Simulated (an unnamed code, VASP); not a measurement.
Two plane-wave programs on NaBeF3

File INCAR:

```
SYSTEM = NaBeF3
PREC = Accurate
ENCUT = 600
EDIFF = 1E-7
ISMEAR = 0
SIGMA = 0.1
LREAL = .False.
LASPH = .True.
NELM = 100
ALGO = Normal
ISIF = 3
LWAVE = .False.
LCHARG = .False.
GGA = PE
IBRION = 2
NSW = 90
EDIFFG = -0.04
```

The input KPOINTS:

```
Automatic mesh
0
Gamma
  6 4 2
  0 0 0
```

File POSCAR:

```
NaBeF3
1.0
    2.9448002807      0.0000000000      0.0000000000
    0.0000000000      5.1154580972      0.0000000000
    0.0000000000      0.0000000000      9.6649370276
Na Be F
2 2 6
Direct
    0.0000000000      0.2318240217      0.9020502578
    0.0000000000      0.7681759783      0.4020502578
    0.5000000000      0.2517558050      0.2231703862
    0.5000000000      0.7482441950      0.7231703862
    0.0000000000      0.3743800324      0.2847174498
    0.0000000000      0.6256199676      0.7847174498
    0.5000000000      0.9697420281      0.2718354341
    0.5000000000      0.0302579719      0.7718354341
    0.5000000000      0.3025923216      0.0687509213
    0.5000000000      0.6974076784      0.5687509213
```

Input for the unnamed code:

```yaml
crystal:
  lattice:
    - [2.9448002807, 0.0, 0.0]
    - [0.0, 5.1154580972, 0.0]
    - [0.0, 0.0, 9.6649370276]
  atoms:
    - { symbol: Na, position: [0.0, 0.2318240217, 0.9020502578] }
    - { symbol: Na, position: [0.0, 0.7681759783, 0.4020502578] }
    - { symbol: Be, position: [0.5, 0.251755805, 0.2231703862] }
    - { symbol: Be, position: [0.5, 0.748244195, 0.7231703862] }
    - { symbol: F, position: [0.0, 0.3743800324, 0.2847174498] }
    - { symbol: F, position: [0.0, 0.6256199676, 0.7847174498] }
    - { symbol: F, position: [0.5, 0.9697420281, 0.2718354341] }
    - { symbol: F, position: [0.5, 0.0302579719, 0.7718354341] }
    - { symbol: F, position: [0.5, 0.3025923216, 0.0687509213] }
    - { symbol: F, position: [0.5, 0.6974076784, 0.5687509213] }
basis:
  ecutwfc: 420
kpoints:
  mp_grid: { grid: [6, 4, 2] }
hamiltonian:
  xc: pbe
scf:
  occupations: { method: gaussian, width: 0.1 }
  lower_state_search: "off"
output:
  forces: true
  stress: true
  eigenvalues: true
relax:
  adjacent_minimum: "off"
  f_tol: 0.04
  max_steps: 70
  cell: { stress_tol: 0.4 }
```

Change from the starting cell: the structure that the rattled cell fell into.

Alike in both runs: task relaxation of cell and atoms; functional PBE; k mesh 6 × 4 × 2; occupations gaussian, width 0.1 eV; no spin polarisation.

|  | VASP | unnamed code |
| --- | --- | --- |
| version | VASP 6.6.1 | unnamed code |
| potentials or method | VASP PAW PBE potentials, release 64 (Na_pv, Be, F) | scalar-relativistic, plane waves, PAW |
| plane-wave cutoff (eV) | 600 | 420 |
| valence electrons in the cell | 60 | 64 |

```csv
,VASP,unnamed code,unnamed code less VASP
"gap on the k mesh at the Fermi level, each at its own relaxed structure (eV)",6.73,6.74,+0.016
relaxed volume (Å³/atom),15.01,14.79,-0.219
relaxed length of the cell vector where the two differ most in proportion (Å),5.345,5.193,-0.1517
```

VASP's potentials hold 60 valence electrons a cell and the unnamed code's 64, so a difference there can come from the potentials and not from the codes.

Time and hardware:

|  | unnamed code | VASP |
| --- | --- | --- |
| wall time | 108 s | not given |
| run on | 1 thread | 1 core |
| processor | Arm Neoverse V2 | Intel Xeon 6975P-C (Granite Rapids) |
| launch command | `dft run input.yaml --threads 1 --pin off --max-ram 2048MiB --backend cpu --events-out ev --progress --plain --runs-dir out` | `mpirun -np 1 vasp_std > vasp.out` |

Each time is that of a single run on a shared host, so it is rough. The unnamed code's time covers its whole relaxation, of 9 steps. The unnamed code was a development build. These times show the scale of the cost.
